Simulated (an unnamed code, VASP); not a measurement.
## One calculation of Ta6O, two programs

File INCAR:

```
ALGO     = Normal         # electronic algorithm
DIPOL    = 0.5 0.5 0.328
EDIFF    = 1E-6           # SCF threshold, eV
ENCUT    = 520            # plane-wave cutoff, eV
GGA      = PE             # functional
GGA_COMPAT= False        
IDIPOL   = 3            
ISIF     = 2              # what is computed and relaxed
ISMEAR   = 0              # smearing method
IVDW     = 12             # dispersion correction
LASPH    = True           # aspherical terms in the spheres
LCHARG   = True           # write CHGCAR
LDIPOL   = True         
LELF     = True           # ELF
LREAL    = False          # projectors in reciprocal space
LVACPOTAV= True         
LVHAR    = True         
LWAVE    = False          # write WAVECAR
NBANDS   = 45             # bands
NELM     = 120            # most SCF steps
NELMDL   = -8           
PREC     = Accurate       # precision mode
SIGMA    = 0.1            # smearing width, eV
```

The input KPOINTS:

```
k-points
0
Gamma
  6 6 1
```

The input POSCAR:

```
Ta6O
1.0
    4.6456887172      0.0000000000      0.0000000000
   -2.3228443586      4.0232844472      0.0000000000
    0.0000000000      0.0000000000     21.4864870149
Ta O
6 1
Direct
    0.6666666667      0.3333333333      0.1861635174
    0.3333333333      0.6666666667      0.2302981048
    0.0000000000      0.0000000000      0.2744326921
    0.6666666667      0.3333333333      0.3174996272
    0.3333333333      0.6666666667      0.3562984635
    0.0000000000      0.0000000000      0.3949685683
    0.1111111111      0.4444444444      0.5345912064
```

Input for the unnamed code:

```yaml
crystal:
  lattice:
    - [4.6456887172, 0.0, 0.0]
    - [-2.3228443586, 4.0232844472, 0.0]
    - [0.0, 0.0, 21.4864870149]
  atoms:
    - { symbol: Ta, position: [0.6666666667, 0.3333333333, 0.1861635174] }
    - { symbol: Ta, position: [0.3333333333, 0.6666666667, 0.2302981048] }
    - { symbol: Ta, position: [0.0, 0.0, 0.2744326921] }
    - { symbol: Ta, position: [0.6666666667, 0.3333333333, 0.3174996272] }
    - { symbol: Ta, position: [0.3333333333, 0.6666666667, 0.3562984635] }
    - { symbol: Ta, position: [0.0, 0.0, 0.3949685683] }
    - { symbol: O, position: [0.1111111111, 0.4444444444, 0.5345912064] }
basis:
  ecutwfc: 420
kpoints:
  mp_grid: { grid: [6, 6, 1] }
hamiltonian:
  xc: pbe
  pseudopotentials: { kind: paw, paw: { folder: soft_1 } }
  dispersion: d3bj
scf:
  occupations: { method: gaussian, width: 0.1 }
output:
  forces: true
  eigenvalues: true
efield:
  axis: 3
  dipole_correction: true
  ramp_width: 0.04
```

Alike in both runs: task single point; functional PBE; dispersion D3(BJ); k mesh 6 × 6 × 1; occupations gaussian, width 0.1 eV; no spin polarisation.

```csv
,VASP,unnamed code
version,VASP 6.6.1,unnamed code
potentials or method,"VASP PAW PBE potentials, release 64 (Ta_pv, O), cutoff 520 eV","scalar-relativistic, plane waves, PAW"
valence electrons in the cell,72,84
```

```csv
,VASP,unnamed code,unnamed code less VASP
gap on the k mesh at the Fermi level (eV),none,none,-
rms of the force components (eV/Å),0.770,0.769,-0.0009
"work function, face that differs most (eV)",3.45,3.45,+0.002
```

Atom by atom the forces differ by 0.003 eV/Å (rms over components). A gap of «none» marks a metal or a gap that the smearing closes. VASP's potentials hold 72 valence electrons a cell and the unnamed code's 84, so a difference there can come from the potentials and not from the codes.

Neither program's run includes spin-orbit coupling.

Cost of the runs:

- unnamed code: 97 s of wall time on 1 thread of an Arm Neoverse V1, started by `dft run input.yaml --threads 1 --pin off --max-ram 3072MiB --backend cpu --events-out ev --progress --plain --runs-dir out`.

Each run was timed once on a host shared with other jobs, which can slow it. A run may also have computed things that aren't shown. The unnamed code was a development build. These times show the scale of the cost.
